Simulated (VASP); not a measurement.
# WSe2 in VASP: single point with PBEsol

Aim: the single point of WSe2 with PBEsol.

All numbers are computed with VASP 6.6.1; they aren't measurements. Logs are shortened: lines on timing, memory, paths and dates and some standing lists are left out, and cuts for length are marked.

## (1) The cell of the first run

The cell holds a sheet with vacuum, 3 atoms: a = 3.300 Å, b = 3.300 Å, c = 17.360 Å, α = 90.00°, β = 90.00°, γ = 120.00°.

## (2) Single point, PBEsol

Contents of INCAR:

```
SYSTEM = WSe2
ALGO = Normal
DIPOL = 0.5 0.5 0.500
EDIFF = 1E-6
ENCUT = 400
GGA = PS
GGA_COMPAT = .False.
IDIPOL = 3
ISIF = 2
ISMEAR = 0
LASPH = .True.
LCHARG = .False.
LDIPOL = .True.
LREAL = .False.
LWAVE = .False.
NBANDS = 20
NELM = 120
NELMDL = -8
PREC = Accurate
SIGMA = 0.03
```

Contents of KPOINTS:

```
k-points
0
Gamma
  12 12 1
  0 0 0
```

Contents of POSCAR:

```
WSe2
1.0
    3.3000000000      0.0000000000      0.0000000000
   -1.6500000000      2.8578838325      0.0000000000
    0.0000000000      0.0000000000     17.3600000000
Se W
2 1
Direct
    0.6666670000      0.3333330000      0.4032258065
    0.6666670000      0.3333330000      0.5967741935
    0.3333330000      0.6666670000      0.5000000000
```

Potentials or basis: VASP PAW PBE potentials, release 64 (Se, W_sv).

Command:

```
> cat potpaw_PBE.64/Se/POTCAR potpaw_PBE.64/W_sv/POTCAR > POTCAR
> mpirun -np 1 vasp_std > vasp.out
```

OUTCAR:

```text
SYSTEM = WSe2
   EDIFF = 1E-6
   ENCUT = 400
   GGA = PS
   ISIF = 2
   ISMEAR = 0
   LASPH = .True.
   LREAL = .False.
   NELM = 120
   NELMDL = -8
   PREC = Accurate

 ion  position               nearest neighbor table
   1  0.667  0.333  0.403-   3 2.54   3 2.54   3 2.54
   2  0.667  0.333  0.597-   3 2.54   3 2.54   3 2.54
   3  0.333  0.667  0.500-   1 2.54   2 2.54   1 2.54   2 2.54   1 2.54   2 2.54

  LATTYP: Found a hexagonal cell.
 ALAT       =     3.3000000000
 C/A-ratio  =     5.2606060606

  Lattice vectors:

 A1 = (   3.3000000000,   0.0000000000,   0.0000000000)
 A2 = (  -1.6500000000,   2.8578838325,   0.0000000000)
 A3 = (   0.0000000000,   0.0000000000,  17.3600000000)

Analysis of symmetry for initial positions (statically):
=====================================================================
 Subroutine PRICEL returns:
 Original cell was already a primitive cell.

 Routine SETGRP: Setting up the symmetry group for a
 hexagonal supercell.

 Subroutine GETGRP returns: Found 12 space group operations
 (whereof 12 operations were pure point group operations)
 out of a pool of 24 trial point group operations.

The static configuration has the point symmetry D_3h.

Analysis of symmetry for dynamics (positions and initial velocities):
=====================================================================
 Subroutine PRICEL returns:
 Original cell was already a primitive cell.

 Routine SETGRP: Setting up the symmetry group for a
 hexagonal supercell.

 Subroutine GETGRP returns: Found 12 space group operations
 (whereof 12 operations were pure point group operations)
 out of a pool of 24 trial point group operations.

The dynamic configuration has the point symmetry D_3h.

 Subroutine INISYM returns: Found 12 space group operations
 (whereof 12 operations are pure point group operations),
 and found     1 'primitive' translations

----------------------------------------------------------------------------------------

                                     Primitive cell

  volume of cell :     163.7224

  direct lattice vectors                    reciprocal lattice vectors
     3.300000000  0.000000000  0.000000000     0.303030303  0.174954627  0.000000000
    -1.650000000  2.857883833  0.000000000     0.000000000  0.349909254  0.000000000
     0.000000000  0.000000000 17.360000000     0.000000000  0.000000000  0.057603687

  length of vectors
     3.300000000  3.300000000 17.360000000     0.349909254  0.349909254  0.057603687

  position of ions in fractional coordinates (direct lattice)
     0.666667000  0.333333000  0.403225806
     0.666667000  0.333333000  0.596774194
     0.333333000  0.666667000  0.500000000

  ion indices of the primitive-cell ions
   primitive index   ion index
                 1           1
                 2           2
                 3           3

----------------------------------------------------------------------------------------

 KPOINTS: k-points

Automatic generation of k-mesh.
 Grid dimensions read from file:
 generate k-points for:   12   12    1

 Generating k-lattice:

  Cartesian coordinates                     Fractional coordinates (reciprocal lattice)
     0.025252525  0.014579552  0.000000000     0.083333333  0.000000000  0.000000000
     0.000000000  0.029159105  0.000000000     0.000000000  0.083333333  0.000000000
     0.000000000  0.000000000  0.057603687     0.000000000  0.000000000  1.000000000

  Length of vectors
     0.029159105  0.029159105  0.057603687

  Shift w.r.t. Gamma in fractional coordinates (k-lattice)
     0.000000000  0.000000000  0.000000000

 Subroutine IBZKPT returns following result:
 ===========================================

 Found     19 irreducible k-points:

 Following reciprocal coordinates:
            Coordinates               Weight
  0.000000  0.000000  0.000000      1.000000
  0.083333  0.000000  0.000000      6.000000
  0.166667  0.000000  0.000000      6.000000
  0.250000  0.000000  0.000000      6.000000
  0.333333  0.000000  0.000000      6.000000
  0.416667  0.000000  0.000000      6.000000
[... 11 lines left out ...]
  0.333333  0.250000  0.000000     12.000000
  0.333333  0.333333  0.000000      2.000000
   k-points           NKPTS =     19   k-points in BZ     NKDIM =     19   number of bands    NBANDS=     20
   number of dos      NEDOS =    301   number of ions     NIONS =      3
   total plane-waves  NPLWV =  69120
   dimension x,y,z NGX =    24 NGY =   24 NGZ =  120
   dimension x,y,z NGXF=    48 NGYF=   48 NGZF=  240
   ions per type =               2   1
   NGX,Y,Z   is equivalent  to a cutoff of  12.09, 12.09, 11.49 a.u.
   NGXF,Y,Z  is equivalent  to a cutoff of  24.18, 24.18, 22.98 a.u.
 SYSTEM =  WSe2
   PREC   = accura    normal or accurate (medium, high low for compatibility)
   ISTART =      0    job   : 0-new  1-cont  2-samecut
   ICHARG =      2    charge: 1-file 2-atom 10-const
   ISPIN  =      1    spin polarized calculation?
   LNONCOLLINEAR =      F non collinear calculations
   LSORBIT =      F    spin-orbit coupling
   LASPH  =      T    aspherical Exc in radial PAW
   ENCUT  =  400.0 eV  29.40 Ry    5.42 a.u.   5.38  5.38 28.31*2*pi/ulx,y,z
   NELM   =    120;   NELMIN=  2; NELMDL= -8     # of ELM steps
   EDIFF  = 0.1E-05   stopping-criterion for ELM
   LREAL  =      F    real-space projection
[... 7 lines left out ...]
   TEBEG  =    0.0;   TEEND  =   0.0 temperature during run
   PSTRESS=    0.0 pullay stress
   NELECT =      26.0000    total number of electrons
   NUPDOWN=      -1.0000    fix difference up-down
   EMIN   =  10.00;   EMAX   =-10.00  energy-range for DOS
   EFERMI =   0.00;   METHOD = LEGACY
   ISMEAR =     0;   SIGMA  =   0.03  broadening in eV -4-tet -1-fermi 0-gaus
   EFERMI_NEDOS =   21; number of points for ismear=-14 and -15
   IALGO  =     38    algorithm
   IMIX   =      4    mixing-type and parameters
     AMIX     =   0.40;   BMIX     =  1.00
     AMIX_MAG =   1.60;   BMIX_MAG =  1.00
  volume/ion in A,a.u.               =      54.57       368.28
  Fermi-wavevector in a.u.,A,eV,Ry     =   0.886536  1.675311 10.693453  0.785947
  Thomas-Fermi vector in A             =   2.007715
   LORBIT       =      0    0 simple, 1 ext, 2 COOP (PROOUT), +10 PAW based schemes
   GGA     = PS    functional components
   LHFCALC =     F    Hartree Fock is set to
   AEXX    =    0.0000 exact exchange contribution
   IVDW    =     0    specifies the selected vdW correction
   LEPSILON=     F    determine dielectric tensor
   LRPA    =     F    only Hartree local field effects (RPA)
 non-spin polarized calculation
 Gauss-broadening in eV      SIGMA  =   0.03
  energy-cutoff  :      400.00
  volume of cell :      163.72
 maximum number of plane-waves:      3033
 NGX is ok and might be reduce to    24

 number of electron      25.9999996 magnetization

 dipolmoment           0.000000      0.000000     -0.000000 electrons x Angstroem

 Free energy of the ion-electron system (eV)
  ---------------------------------------------------
  ext. energy  EPLUGINS =         0.00000000
  ---------------------------------------------------
  free energy    TOTEN  =       -23.22429899 eV

  energy without entropy =      -23.22429899  energy(sigma->0) =      -23.22429899

 E-fermi :  -0.9222     XC(G=0):  -4.6247

 val. band max:       -1.0669196975   @ k =   0.3333   0.3333   0.0000
 cond. band min:       0.5407006701   @ k =   0.3333   0.3333   0.0000
 fundamental gap:      1.6076203676
 Fermi energy:        -0.9222007548

 k-point     1 :       0.0000    0.0000    0.0000
  band No.  band energies     occupation
      1     -75.0717      2.00000
      2     -39.3081      2.00000
      3     -39.1822      2.00000
      4     -39.1822      2.00000
      5     -15.8302      2.00000
      6     -14.5780      2.00000
[... 12 lines left out ...]
     19       3.9189      0.00000
     20       4.1406      0.00000

 k-point     2 :       0.0833    0.0000    0.0000
  band No.  band energies     occupation
      1     -75.0710      2.00000
      2     -39.3053      2.00000
      3     -39.1975      2.00000
      4     -39.1858      2.00000
      5     -15.7264      2.00000
      6     -14.5255      2.00000
[... 12 lines left out ...]
     19       4.0588      0.00000
     20       4.4798      0.00000

 k-point     3 :       0.1667    0.0000    0.0000
  band No.  band energies     occupation
      1     -75.0692      2.00000
      2     -39.2973      2.00000
      3     -39.2391      2.00000
      4     -39.1956      2.00000
      5     -15.4286      2.00000
      6     -14.3754      2.00000
[... 12 lines left out ...]
     19       4.4463      0.00000
     20       5.1238      0.00000

 k-point     4 :       0.2500    0.0000    0.0000
  band No.  band energies     occupation
      1     -75.0667      2.00000
      2     -39.2953      2.00000
      3     -39.2865      2.00000
      4     -39.2089      2.00000
      5     -14.9805      2.00000
      6     -14.1520      2.00000
[... 12 lines left out ...]
     19       5.0335      0.00000
     20       5.5811      0.00000

 k-point     5 :       0.3333    0.0000    0.0000
  band No.  band energies     occupation
      1     -75.0643      2.00000
      2     -39.3510      2.00000
      3     -39.2757      2.00000
      4     -39.2222      2.00000
      5     -14.4652      2.00000
      6     -13.9018      2.00000
[... 12 lines left out ...]
     19       5.4955      0.00000
     20       5.6718      0.00000
[... 238 lines left out ...]
      6     -13.5361      2.00000
[... 12 lines left out ...]
     19       6.8470      0.00000
     20       7.2299      0.00000

 k-point    17 :       0.2500    0.2500    0.0000
  band No.  band energies     occupation
      1     -75.0618      2.00000
      2     -39.3649      2.00000
      3     -39.2777      2.00000
      4     -39.2648      2.00000
      5     -13.8808      2.00000
      6     -13.6088      2.00000
[... 12 lines left out ...]
     19       6.3096      0.00000
     20       6.7867      0.00000

 k-point    18 :       0.3333    0.2500    0.0000
  band No.  band energies     occupation
      1     -75.0609      2.00000
      2     -39.3676      2.00000
      3     -39.3002      2.00000
      4     -39.2609      2.00000
      5     -13.6363      2.00000
      6     -13.4886      2.00000
[... 12 lines left out ...]
     19       5.9916      0.00000
     20       7.3530      0.00000

 k-point    19 :       0.3333    0.3333    0.0000
  band No.  band energies     occupation
      1     -75.0606      2.00000
      2     -39.3501      2.00000
      3     -39.3271      2.00000
      4     -39.2594      2.00000
      5     -13.5481      2.00000
      6     -13.4415      2.00000
[... 12 lines left out ...]
     19       5.3611      0.00000
     20       7.5999      0.00000

------------------------ aborting loop because EDIFF is reached ----------------------------------------

 vacuum level on the upper side and lower side of the slab       (xc-potential included)        -0.118        -0.118

  FORCE on cell =-STRESS in cart. coord.  units (eV):
  Direction    XX          YY          ZZ          XY          YZ          ZX
  --------------------------------------------------------------------------------------
  -------------------------------------------------------------------------------------
  Total       -1.0680206     -1.0680206     -0.9158565      0.0000000     -0.0000000      0.0000000
  in kB      -10.4515810    -10.4515810     -8.9625124      0.0000000     -0.0000000      0.0000000
  external PRESSURE =      -9.9552248 kB  Pullay stress =       0.0000000 kB

 VOLUME and BASIS-vectors are now :
 -----------------------------------------------------------------------------
  energy-cutoff  :      400.00
  volume of cell :      163.72
      direct lattice vectors                 reciprocal lattice vectors
     3.300000000  0.000000000  0.000000000     0.303030303  0.174954627  0.000000000
    -1.650000000  2.857883833  0.000000000     0.000000000  0.349909254  0.000000000
     0.000000000  0.000000000 17.360000000     0.000000000  0.000000000  0.057603687

 POSITION                                       TOTAL-FORCE (eV/Angst)
 -----------------------------------------------------------------------------------
      1.65000      0.95263      7.00000         0.000000      0.000000      0.264644
      1.65000      0.95263     10.36000         0.000000     -0.000000     -0.264644
     -0.00000      1.90526      8.68000        -0.000000     -0.000000      0.000000
 -----------------------------------------------------------------------------------
    total drift:                                0.000788     -0.000455      0.000000

  FREE ENERGIE OF THE ION-ELECTRON SYSTEM (eV)
  ---------------------------------------------------
  free  energy   TOTEN  =       -23.2242989908 eV

  energy  without entropy=      -23.2242989908  energy(sigma->0) =      -23.22429899

 vacuum level on the upper side and lower side of the slab         3.984         3.984
```

It took 73 s on 1 thread of Intel Xeon (Emerald Rapids), shared host; peak memory 0.25 GiB.

What came out:

| Item | Value |
| --- | --- |
| Free energy | -23.2243 eV |
| Largest force | 0.265 eV/Å |
| Band gap on the k mesh | 1.61 eV |

Forces on the atoms (eV/Å):
```
Se   0.000  0.000  0.265
Se   0.000  0.000 -0.265
W    0.000  0.000  0.000
```

Levels at points of the mesh, in eV from the valence-band top:
```
           k point  band 9  band 10  band 11  band 12  band 13  band 14  band 15  band 16  band 17  band 18
(0.00, 0.00, 0.00)   -2.32    -2.19    -1.19    -1.19    -0.37     2.96     2.96     3.14     3.14     4.30
(0.50, 0.00, 0.00)   -4.17    -2.96    -2.15    -1.00    -0.89     2.42     2.77     3.69     4.35     4.40
```

Caveat: the PAW data sets were made with another functional, which shifts forces and pressure a little; spin-orbit coupling is left out, which moves the levels of the heavy elements.
